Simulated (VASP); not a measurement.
# Dy (Fm-3m) in VASP: notebook

Dy is run at these levels: PBE; tasks: single point, electric field gradients.

All numbers are computed with VASP 6.6.1; they aren't measurements. Logs are shortened: lines on timing, memory, paths and dates and some standing lists are left out, and cuts for length are marked.

## Step 1: The cell of the first run

Symmetry: Fm-3m, No. 225, cubic system. Conventional cell: a = 5.073 Å, b = 5.073 Å, c = 5.073 Å, α = 90.00°, β = 90.00°, γ = 90.00°. Within 4.7 Å of Dy (site symmetry m-3m) lie 12 Dy at 3.59 Å.

This isn't the form of Dy at room conditions, which is hcp.

## Step 2: Single point, PBE, collinear spin, ferromagnetic start

POSCAR reads:

```
Dy
1.0
    0.0000000000      2.5364213597      2.5364213597
    2.5364213597      0.0000000000      2.5364213597
    2.5364213597      2.5364213597      0.0000000000
Dy
1
Direct
    0.0000000000      0.0000000000      0.0000000000
```

INCAR.step1 reads:

```
SYSTEM = Dy
ALGO = Normal
EDIFF = 1E-6
ENCUT = 520
GGA = PE
ISIF = 2
ISMEAR = -1
ISPIN = 2
LASPH = .TRUE.
LCHARG = .TRUE.
LMAXMIX = 6
LREAL = .FALSE.
LWAVE = .FALSE.
MAGMOM = 5
NBANDS = 20
NELM = 150
PREC = Accurate
SIGMA = 0.03
```

KPOINTS.step1 reads:

```
k-points
0
G
  12 12 12
  0 0 0
```

INCAR.step2 reads:

```
SYSTEM = Dy
ALGO = Normal
EDIFF = 1E-6
ENCUT = 520
GGA = PE
ICHARG = 11
ISIF = 2
ISMEAR = -5
ISPIN = 2
LASPH = .TRUE.
LCHARG = .FALSE.
LMAXMIX = 6
LORBIT = 10
LREAL = .FALSE.
LWAVE = .FALSE.
MAGMOM = 5
NEDOS = 2001
NELM = 150
PREC = Accurate
SIGMA = 0.03
```

KPOINTS.step2 reads:

```
k-points
0
G
  18 18 18
  0 0 0
```

Potentials or basis: VASP PAW PBE potentials, release 64 (Dy).

Run with:

```sh
$ cat potpaw_PBE.64/Dy/POTCAR > POTCAR
$ cp INCAR.step1 INCAR
$ cp KPOINTS.step1 KPOINTS
$ mpirun -np 1 vasp_std > vasp.out
$ cp INCAR.step2 INCAR
$ cp KPOINTS.step2 KPOINTS
$ mpirun -np 1 vasp_std > vasp.out
```

OUTCAR:

```text
SYSTEM = Dy
   EDIFF = 1E-6
   ENCUT = 520
   GGA = PE
   ICHARG = 11
   ISIF = 2
   ISMEAR = -5
   ISPIN = 2
   LASPH = .TRUE.
   LORBIT = 10
   LREAL = .FALSE.
   NELM = 150
   PREC = Accurate

 ion  position               nearest neighbor table
   1  0.000  0.000  0.000-

  LATTYP: Found a face centered cubic cell.
 ALAT       =     5.0728427194

  Lattice vectors:

 A1 = (   0.0000000000,   2.5364213597,   2.5364213597)
 A2 = (   2.5364213597,   0.0000000000,   2.5364213597)
 A3 = (   2.5364213597,   2.5364213597,   0.0000000000)

Analysis of symmetry for initial positions (statically):
=====================================================================
 Subroutine PRICEL returns:
 Original cell was already a primitive cell.

 Routine SETGRP: Setting up the symmetry group for a
 face centered cubic supercell.

 Subroutine GETGRP returns: Found 48 space group operations
 (whereof 48 operations were pure point group operations)
 out of a pool of 48 trial point group operations.

The static configuration has the point symmetry O_h .

Analysis of symmetry for dynamics (positions and initial velocities):
=====================================================================
 Subroutine PRICEL returns:
 Original cell was already a primitive cell.

 Routine SETGRP: Setting up the symmetry group for a
 face centered cubic supercell.

 Subroutine GETGRP returns: Found 48 space group operations
 (whereof 48 operations were pure point group operations)
 out of a pool of 48 trial point group operations.

The dynamic configuration has the point symmetry O_h .

Analysis of structural, dynamic, and magnetic symmetry:
=====================================================================
 Subroutine PRICEL returns:
 Original cell was already a primitive cell.

 Routine SETGRP: Setting up the symmetry group for a
 face centered cubic supercell.

 Subroutine GETGRP returns: Found 48 space group operations
 (whereof 48 operations were pure point group operations)
 out of a pool of 48 trial point group operations.

The overall configuration has the point symmetry O_h .

 Subroutine INISYM returns: Found 48 space group operations
 (whereof 48 operations are pure point group operations),
 and found     1 'primitive' translations

----------------------------------------------------------------------------------------

                                     Primitive cell

  volume of cell :      32.6358

  direct lattice vectors                    reciprocal lattice vectors
[... 103 lines left out ...]
   EFERMI_NEDOS =   21; number of points for ismear=-14 and -15
   IALGO  =     38    algorithm
   IMIX   =      4    mixing-type and parameters
     AMIX     =   0.40;   BMIX     =  1.00
     AMIX_MAG =   1.60;   BMIX_MAG =  1.00
  volume/ion in A,a.u.               =      32.64       220.24
  Fermi-wavevector in a.u.,A,eV,Ry     =   1.390550  2.627759 26.308642  1.933631
  Thomas-Fermi vector in A             =   2.514475
   LORBIT       =     10    0 simple, 1 ext, 2 COOP (PROOUT), +10 PAW based schemes
   GGA     = PE    functional components
   LHFCALC =     F    Hartree Fock is set to
   AEXX    =    0.0000 exact exchange contribution
   IVDW    =     0    specifies the selected vdW correction
   LEPSILON=     F    determine dielectric tensor
   LRPA    =     F    only Hartree local field effects (RPA)
 spin polarized calculation
 Fermi weights with tetrahedron method with Bloechl corrections
  energy-cutoff  :      520.00
  volume of cell :       32.64
 maximum number of plane-waves:       901

 number of electron      20.0000007 magnetization       4.6720737

 Free energy of the ion-electron system (eV)
  ---------------------------------------------------
  ext. energy  EPLUGINS =         0.00000000
  ---------------------------------------------------
  free energy    TOTEN  =        -7.78654790 eV

  energy without entropy =       -7.78654790  energy(sigma->0) =       -7.78654790

 E-fermi :   2.6438     XC(G=0):  -9.9913

 val. band max:        2.6568378709   @ k =  -0.3889   0.3889   0.1667
 cond. band min:       2.6396469552   @ k =  -0.3333   0.2778   0.0556
 fundamental gap:     -0.0171909157
 Fermi energy:         2.6438415021

 spin component 1

 k-point     1 :       0.0000    0.0000    0.0000
  band No.  band energies     occupation
      1     -44.4646      1.00000
      2     -19.9811      1.00000
      3     -19.9811      1.00000
      4     -19.9811      1.00000
      5      -2.3797      1.00000
      6      -0.8587      1.00000
[... 459 lines left out ...]
      6      -0.9106      1.00000
[... 9 lines left out ...]
     16       6.5403      0.00000
     17       7.2693      0.00000

 [... further k-points ...]

 spin component 2

 k-point     1 :       0.0000    0.0000    0.0000
  band No.  band energies     occupation
      1     -42.4135      1.00000
      2     -18.4831      1.00000
      3     -18.4830      1.00000
      4     -18.4830      1.00000
      5      -2.1528      1.00000
      6       2.0502      1.00000
[... 459 lines left out ...]
      6       2.0723      1.00000
[... 9 lines left out ...]
     16       7.1556      0.00000
     17       7.9264      0.00000

 [... further k-points ...]

------------------------ aborting loop because EDIFF is reached ----------------------------------------

  FORCE on cell =-STRESS in cart. coord.  units (eV):
  Direction    XX          YY          ZZ          XY          YZ          ZX
  --------------------------------------------------------------------------------------
  -------------------------------------------------------------------------------------
  Total        0.8299511      0.8299511      0.8299511      0.0000000      0.0000000     -0.0000000
  in kB       40.7444895     40.7444895     40.7444895      0.0000000      0.0000000     -0.0000000
  external PRESSURE =      40.7444895 kB  Pullay stress =       0.0000000 kB

 VOLUME and BASIS-vectors are now :
 -----------------------------------------------------------------------------
  energy-cutoff  :      520.00
  volume of cell :       32.64
      direct lattice vectors                 reciprocal lattice vectors
     0.000000000  2.536421360  2.536421360    -0.197128130  0.197128130  0.197128130
     2.536421360  0.000000000  2.536421360     0.197128130 -0.197128130  0.197128130
     2.536421360  2.536421360  0.000000000     0.197128130  0.197128130 -0.197128130

 POSITION                                       TOTAL-FORCE (eV/Angst)
 -----------------------------------------------------------------------------------
      0.00000      0.00000      0.00000        -0.000000      0.000000      0.000000
 -----------------------------------------------------------------------------------
    total drift:                               -0.000000     -0.000000      0.000000

  FREE ENERGIE OF THE ION-ELECTRON SYSTEM (eV)
  ---------------------------------------------------
  free  energy   TOTEN  =        -7.7865479036 eV

  energy  without entropy=       -7.7865479036  energy(sigma->0) =       -7.78654790

 total charge

# of ion       s       p       d       f       tot
--------------------------------------------------
    1        2.165   5.806   0.516   9.250  17.736

 magnetization (x)

# of ion       s       p       d       f       tot
--------------------------------------------------
    1        0.009  -0.056   0.060   4.597   4.610
```

OSZICAR.step1:

```text
N       E                     dE             d eps       ncg     rms          rms(c)
DAV:   1     0.103297825737E+03    0.10330E+03   -0.67653E+03  7488   0.524E+03
DAV:   2     0.736166500080E+01   -0.95936E+02   -0.87530E+02  7404   0.382E+02
DAV:   3    -0.506426250601E+01   -0.12426E+02   -0.11833E+02  8364   0.931E+01
[... 17 lines left out ...]
DAV:  21    -0.780560538804E+01    0.35663E-04   -0.35316E-04  9604   0.456E-01    0.381E-01
DAV:  22    -0.780560932924E+01   -0.39412E-05   -0.12621E-04  9820   0.235E-01    0.294E-01
DAV:  23    -0.780563048090E+01   -0.21152E-04   -0.11201E-05  9012   0.459E-02    0.250E-01
DAV:  24    -0.780563306010E+01   -0.25792E-05   -0.15829E-06  6220   0.228E-02    0.235E-01
DAV:  25    -0.780563310779E+01   -0.47690E-07   -0.50271E-07  4168   0.152E-02
   1 F= -.78056331E+01 E0= -.77892124E+01  d E =-.328414E-01  mag=     4.6721
```

It took 5 min on 1 thread of Intel Xeon Platinum 8259CL at 2.50GHz (Skylake/Cascade Lake), shared host; peak memory 0.32 GiB.

What came out:

```
Net moment                                            : 4.67 μB per cell
Site moments                                          : Dy +4.61 μB
Valence electrons inside the program's atomic spheres : Dy 17.74
```

Caveat: the magnetic or orbital state may not be the lowest; spin-orbit coupling is left out, which moves the levels of the heavy elements; semilocal functionals describe open f shells poorly, which spoils levels, moments and volumes; tetrahedron occupations give inexact forces and stress in metals. The state reached can hang on the start; a lower one may exist.

## Step 3: Electric field gradients, PBE, collinear spin, ferromagnetic start (34.59 Å³/atom)

This run uses another cell than the first one, of 34.59 Å³/atom.

INCAR reads:

```
SYSTEM = Dy
PREC     = Accurate       ! precision mode
ENCUT    = 520            ! plane-wave cutoff, eV
EDIFF    = 1E-8           ! SCF threshold, eV
ISMEAR   = -1             ! smearing method
SIGMA    = 0.03           ! smearing width, eV
LREAL    = .False.        ! projectors in reciprocal space
LASPH    = .True.         ! aspherical terms in the spheres
NELM     = 150            ! most SCF steps
ALGO     = Normal         ! electronic algorithm
ISIF     = 2              ! what is computed and relaxed
LWAVE    = .False.        ! write WAVECAR
LCHARG   = .False.        ! write CHGCAR
ISPIN    = 2              ! spin polarisation
MAGMOM   = 5              ! initial moments
LORBIT   = 11             ! projections on sites
LMAXMIX  = 6              ! l up to which the mixer works
GGA      = PE             ! functional
LEFG     = .True.       
NBANDS   = 20             ! bands
```

KPOINTS reads:

```
regular mesh
0
Gamma
  12 12 12
  0 0 0
```

POSCAR reads:

```
Dy
1.0
    0.0000000000      2.5861677414      2.5861677414
    2.5861677414      0.0000000000      2.5861677414
    2.5861677414      2.5861677414      0.0000000000
Dy
1
Direct
    0.0000000000      0.0000000000      0.0000000000
```

Potentials or basis: VASP PAW PBE potentials, release 64 (Dy).

Run with:

```sh
$ cat potpaw_PBE.64/Dy/POTCAR > POTCAR
$ mpirun -np 1 vasp_std > vasp.out
```

OUTCAR:

```text
SYSTEM = Dy
   PREC = Accurate
   ENCUT = 520
   EDIFF = 1E-8
   ISMEAR = -1
   LREAL = .False.
   LASPH = .True.
   NELM = 150
   ISIF = 2
   ISPIN = 2
   LORBIT = 11
   GGA = PE

 ion  position               nearest neighbor table
   1  0.000  0.000  0.000-

  LATTYP: Found a face centered cubic cell.
 ALAT       =     5.1723354828

  Lattice vectors:

 A1 = (   0.0000000000,   2.5861677414,   2.5861677414)
 A2 = (   2.5861677414,   0.0000000000,   2.5861677414)
 A3 = (   2.5861677414,   2.5861677414,   0.0000000000)

Analysis of symmetry for initial positions (statically):
=====================================================================
 Subroutine PRICEL returns:
 Original cell was already a primitive cell.

 Routine SETGRP: Setting up the symmetry group for a
 face centered cubic supercell.

 Subroutine GETGRP returns: Found 48 space group operations
 (whereof 48 operations were pure point group operations)
 out of a pool of 48 trial point group operations.

The static configuration has the point symmetry O_h .

Analysis of symmetry for dynamics (positions and initial velocities):
=====================================================================
 Subroutine PRICEL returns:
 Original cell was already a primitive cell.

 Routine SETGRP: Setting up the symmetry group for a
 face centered cubic supercell.

 Subroutine GETGRP returns: Found 48 space group operations
 (whereof 48 operations were pure point group operations)
 out of a pool of 48 trial point group operations.

The dynamic configuration has the point symmetry O_h .
[... 727 lines left out ...]
      3     -18.8206      1.00000
      4     -18.8206      1.00000
      5      -2.2867      1.00000
      6       1.8410      1.00000
[... 541 lines left out ...]
     19      13.1931      0.00000
     20      14.8447      0.00000

 [... further k-points ...]

------------------------ aborting loop because EDIFF is reached ----------------------------------------

  FORCE on cell =-STRESS in cart. coord.  units (eV):
  Direction    XX          YY          ZZ          XY          YZ          ZX
  --------------------------------------------------------------------------------------
  -------------------------------------------------------------------------------------
  Total       -0.2736496     -0.2736496     -0.2736496     -0.0000000     -0.0000000      0.0000000
  in kB      -12.6737536    -12.6737536    -12.6737536     -0.0000000     -0.0000000      0.0000000
  external PRESSURE =     -12.6737536 kB  Pullay stress =       0.0000000 kB

 VOLUME and BASIS-vectors are now :
 -----------------------------------------------------------------------------
  energy-cutoff  :      520.00
  volume of cell :       34.59
      direct lattice vectors                 reciprocal lattice vectors
     0.000000000  2.586167741  2.586167741    -0.193336260  0.193336260  0.193336260
     2.586167741  0.000000000  2.586167741     0.193336260 -0.193336260  0.193336260
     2.586167741  2.586167741  0.000000000     0.193336260  0.193336260 -0.193336260

 POSITION                                       TOTAL-FORCE (eV/Angst)
 -----------------------------------------------------------------------------------
      0.00000      0.00000      0.00000         0.000000      0.000000      0.000000
 -----------------------------------------------------------------------------------
    total drift:                               -0.000000     -0.000000     -0.000000

  FREE ENERGIE OF THE ION-ELECTRON SYSTEM (eV)
  ---------------------------------------------------
  free  energy   TOTEN  =        -7.7988686209 eV

  energy  without entropy=       -7.7636901474  energy(sigma->0) =       -7.78127938

 Electric field gradients (V/A^2)
---------------------------------------------------------------------
 ion       V_xx      V_yy      V_zz      V_xy      V_xz      V_yz
---------------------------------------------------------------------
   1       0.000    -0.000     0.000     0.000     0.000     0.000
---------------------------------------------------------------------

 Electric field gradients after diagonalization (V/A^2)
 (convention: |V_zz| > |V_xx| > |V_yy|)
----------------------------------------------------------------------
 ion       V_xx      V_yy      V_zz     asymmetry (V_yy - V_xx)/ V_zz
----------------------------------------------------------------------
   1      -0.000    -0.000     0.001       0.000
----------------------------------------------------------------------

           NMR quadrupolar parameters

 Cq : quadrupolar parameter    Cq=e*Q*V_zz/h
 eta: asymmetry parameters     (V_yy - V_xx)/ V_zz
 Q  : nuclear electric quadrupole moment in mb (millibarn)
----------------------------------------------------------------------
 ion       Cq(MHz)       eta       Q (mb)
----------------------------------------------------------------------
   1       0.000       0.000       1.000
----------------------------------------------------------------------

 total charge

# of ion       s       p       d       f       tot
--------------------------------------------------
    1        2.159   5.805   0.468   9.302  17.733

 magnetization (x)

# of ion       s       p       d       f       tot
--------------------------------------------------
    1        0.009  -0.056   0.063   4.546   4.562
```

OSZICAR:

```text
N       E                     dE             d eps       ncg     rms          rms(c)
DAV:   1     0.103612020369E+03    0.10361E+03   -0.68719E+03  7720   0.524E+03
DAV:   2     0.787685613653E+01   -0.95735E+02   -0.87679E+02  7356   0.379E+02
[... 26 lines left out ...]
DAV:  29    -0.779886907125E+01   -0.12418E-06   -0.32322E-07  7932   0.100E-02    0.814E-02
DAV:  30    -0.779886893347E+01    0.13778E-06   -0.70193E-08  9360   0.553E-03    0.531E-02
DAV:  31    -0.779886874124E+01    0.19224E-06   -0.82862E-08  8760   0.555E-03    0.178E-02
DAV:  32    -0.779886865859E+01    0.82646E-07   -0.37339E-08  7228   0.437E-03    0.160E-03
DAV:  33    -0.779886861567E+01    0.42923E-07   -0.76257E-09  4948   0.135E-03    0.770E-04
DAV:  34    -0.779886862087E+01   -0.51987E-08   -0.36208E-09  4168   0.732E-04
   1 F= -.77988686E+01 E0= -.77812794E+01  d E =-.351785E-01  mag=     4.6979
```

It took 3.8 min on 1 thread of Intel Xeon Platinum 8259CL at 2.50GHz (Skylake/Cascade Lake), shared host; peak memory 0.24 GiB.

Results:

| Quantity | Value |
| --- | --- |
| Free energy | -7.7989 eV |
| Pressure | -1.3 GPa |
| Net moment | 4.70 μB per cell |
| Site moments | Dy +4.56 μB |
| Largest electric field gradient by atom | zero within the noise of the run |
| Valence electrons inside the program's atomic spheres | Dy 17.73 |

Levels at points of the mesh, in eV from the Fermi level:
Spin up:
| k point | band 8 | band 9 | band 10 | band 11 | band 12 | band 13 | band 14 | band 15 | band 16 | band 17 |
| --- | --- | --- | --- | --- | --- | --- | --- | --- | --- | --- |
| (0.00, 0.00, 0.00) | -3.49 | -3.16 | -3.16 | -3.16 | -2.78 | 2.00 | 2.00 | 2.00 | 4.12 | 4.12 |
| (0.50, 0.00, 0.00) | -3.20 | -3.09 | -3.09 | -2.67 | -2.05 | 0.74 | 1.82 | 1.82 | 5.73 | 5.73 |
| (0.50, 0.50, 0.00) | -3.13 | -3.10 | -3.10 | -2.63 | -1.67 | -0.72 | 2.18 | 5.74 | 6.22 | 6.22 |
Spin down:
```tsv
k point	band 3	band 4	band 5	band 6	band 7	band 8	band 9	band 10	band 11	band 12
(0.00, 0.00, 0.00)	-21.22	-21.22	-4.69	-0.56	-0.06	-0.06	-0.06	0.92	0.93	0.93
(0.50, 0.00, 0.00)	-21.30	-21.30	-1.73	-0.42	-0.16	0.06	0.06	0.75	0.75	0.93
(0.50, 0.50, 0.00)	-21.44	-21.44	-1.44	-0.35	-0.32	-0.04	0.05	0.05	0.75	0.75
```

Caveat: the magnetic or orbital state may not be the lowest; spin-orbit coupling is left out, which moves the levels of the heavy elements; semilocal functionals describe open f shells poorly, which spoils levels, moments and volumes.
